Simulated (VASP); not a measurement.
The system is Nd2ScCl2.

```
Nd Sc Cl
1.0
     2.13291   -7.84977    0.00000
     2.13291    7.84977    0.00000
     0.00000    0.00000    4.09422
Nd Sc Cl
2 1 2
Direct
  0.36245 0.63755 0.50000
  0.63755 0.36245 0.50000
  0.00000 0.00000 0.00000
  0.20006 0.79994 0.00000
  0.79994 0.20006 0.00000
```

The cell was generated, and may not be a known phase.

| Property | Result |
| --- | --- |
| Program | VASP 6.6.1 |
| Task | relaxation of cell and atoms |
| Functional | PBE |
| Potentials or basis | VASP PAW PBE potentials, release 64 (Nd_3, Sc_sv, Cl), 4f in core |
| Cutoff | 500 eV |
| k mesh | 4 × 4 × 4 |
| Occupations | gaussian, width 0.1 eV |
| Spin | no spin polarisation |

At the start: pressure -1.9 GPa; volume 27.42 Å³/atom.

How do energy, volume and symmetry change on relaxing?

Over 9 steps the energy falls by 283.6 meV/atom and the volume is 24.49 Å³/atom (-10.7 %); space group Cmmm (No. 65, to 0.1 Å) before and after.

Step by step:
```tsv
step	energy change (eV)	largest force (eV/Å)	pressure (GPa)	volume (Å³)
1	0.0000	2.7975	-1.93	137.10
2	-0.8978	1.5768	-1.81	130.42
3	-1.2971	0.0894	2.83	117.24
4	-1.3615	0.3456	1.05	120.61
5	-1.4072	0.1711	-0.60	123.82
6	-1.4079	0.1465	-0.79	124.25
7	-1.4170	0.0328	0.11	122.26
8	-1.4171	0.0440	0.03	122.44
9	-1.4182	0.0382	0.05	122.45
```

Final structure:
```cif
data_structure
_symmetry_space_group_name_H-M 'P 1'
_symmetry_Int_Tables_number 1
_cell_length_a 7.8195
_cell_length_b 7.8195
_cell_length_c 3.6120
_cell_angle_alpha 90.000
_cell_angle_beta 90.000
_cell_angle_gamma 146.329
_cell_volume 122.45
loop_
_atom_site_label
_atom_site_type_symbol
_atom_site_fract_x
_atom_site_fract_y
_atom_site_fract_z
_atom_site_occupancy
Nd1 Nd 0.36384 0.63616 0.50000 1
Nd2 Nd 0.63616 0.36384 0.50000 1
Sc1 Sc 0.00000 0.00000 0.00000 1
Cl1 Cl 0.17580 0.82420 0.00000 1
Cl2 Cl 0.82420 0.17580 0.00000 1
```

Caveat: the k points lie up to 0.43 Å⁻¹ apart in the final cell, too coarse for converged energies and pressures of a metal; an odd number of electrons without spin polarisation forces a metal; a magnetic or distorted state may lie lower; the run has no spin polarisation.

The PBE cell relaxation behind this (5 atoms in its input) needed 7.2 min on one MPI rank of Intel Xeon 6975P-C (Granite Rapids). Command: `mpirun -np 1 vasp_std > vasp.out`. The host was shared, so the time is rough.
